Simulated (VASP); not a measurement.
Runs of VASP 6.6.1 on BaTiO3. The structure is that of space group R3m (No. 160), or close to it. The cells are those of the table. 

| cell | gap on the mesh (eV) | pressure (GPa) | largest force (eV/Å) |
| --- | --- | --- | --- |
| a = 4.121, b = 4.121, c = 4.060 Å, angles 89.7, 89.7, 91.4°, 5 atoms | (c) | (b) | 0.33 |
| a = 4.090, b = 4.090, c = 4.060 Å, angles 89.7, 89.7, 90.5°, 5 atoms | 2.51 | -1.0 | 0.16 |
| a = 4.152, b = 4.152, c = 4.060 Å, angles 89.7, 89.7, 92.2°, 5 atoms | (a) | -5.0 | 0.49 |
| a = 4.000, b = 4.000, c = 4.060 Å, angles 89.7, 89.7, 88.0°, 5 atoms | 2.62 | 6.8 | 0.44 |

Alike in all rows: task single point; level PBE; potentials or basis VASP PAW PBE potentials, release 64 (Ba_sv, Ti_sv, O_h); no spin polarisation; k mesh 6 × 6 × 6; cutoff (eV) 1340; smearing gaussian 0.05 eV.

Question: Estimate the missing entries.

Answer: (a) 2.35; (b) -3.1; (c) 2.43.

Caveats: spin-orbit coupling is left out, which moves the levels of the heavy elements; the stress differs along the axes, from -7 to -1 GPa (at least some runs); the stress differs along the axes, from -11 to -2 GPa (at least some runs); the stress differs along the axes, from 4 to 12 GPa (at least some runs).

A k mesh can miss the band edges, and the runs leave out spin-orbit coupling on Ba.

Cost: 4 timed runs behind this (PBE single point; inputs of 5 atoms) took 5.5 to 8.1 min of wall time each, on one MPI rank of various AMD EPYC and Intel Xeon processors. Launch command: `mpirun -np 1 vasp_std > vasp.out`. The hosts were shared with other jobs, which can slow a run.
